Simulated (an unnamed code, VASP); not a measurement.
One calculation of AlIn2N3, two programs

```
Al In N
1.0
     5.16991   -2.97528    0.00000
     5.16991    2.97528    0.00000
     0.00000    0.00000    5.52669
Al In N
2 4 6
Direct
  0.34108 0.65892 0.98928
  0.65892 0.34108 0.48928
  0.98932 0.33498 0.98744
  0.66502 0.01068 0.98744
  0.01068 0.66502 0.48744
  0.33498 0.98932 0.48744
  0.96998 0.33325 0.38446
  0.66675 0.03002 0.38446
  0.03002 0.66675 0.88446
  0.33325 0.96998 0.88446
  0.36652 0.63348 0.33892
  0.63348 0.36652 0.83892
```

Change from the starting cell: equal strain along all axes, cell held, atoms relaxed: +1.5 %.

Alike in both runs: functional PBEsol; k mesh 6 × 6 × 6; occupations gaussian, width 0.02 eV; no spin polarisation.

The unnamed code relaxed the structure, and its values are those at the end. VASP's run is a single point on that final structure, the one shown.

|  | VASP | unnamed code |
| --- | --- | --- |
| version | VASP 6.6.1 | unnamed code |
| potentials or method | VASP PAW PBE potentials, release 64 (Al, In_d, N) | scalar-relativistic, plane waves, PAW |
| plane-wave cutoff (eV) | 520 | 420 |
| valence electrons in the cell | 88 | 88 |

|  | VASP | unnamed code | unnamed code less VASP |
| --- | --- | --- | --- |
| gap on the k mesh at the Fermi level (eV) | 0.77 | 0.77 | 0.000 |
| least direct gap on the mesh (eV) | 0.77 | 0.77 | 0.000 |
| pressure (GPa) | -6.2 | -6.3 | -0.11 |
| rms of the force components (eV/Å) | 0.010 | 0.003 | -0.0072 |

VASP's potentials were made for PBE, not for PBEsol. The unnamed code's warnings: stress scf threshold loose.

How long it took:

|  | unnamed code | VASP |
| --- | --- | --- |
| wall time | 46 s | not given |
| run on | 2 threads | 1 core |
| processor | Intel Xeon Platinum 8488C (Sapphire Rapids) | Intel Xeon 8259CL |
| launch command | `dft run input.yaml --threads 2 --pin off --max-ram 5120MiB --backend cpu --events-out ev --progress --plain --runs-dir out` | `mpirun -np 1 vasp_std > vasp.out` |

Each run was timed once on a host shared with other jobs, which can slow it. The unnamed code's time covers its whole relaxation, of 3 steps. The unnamed code was a development build.
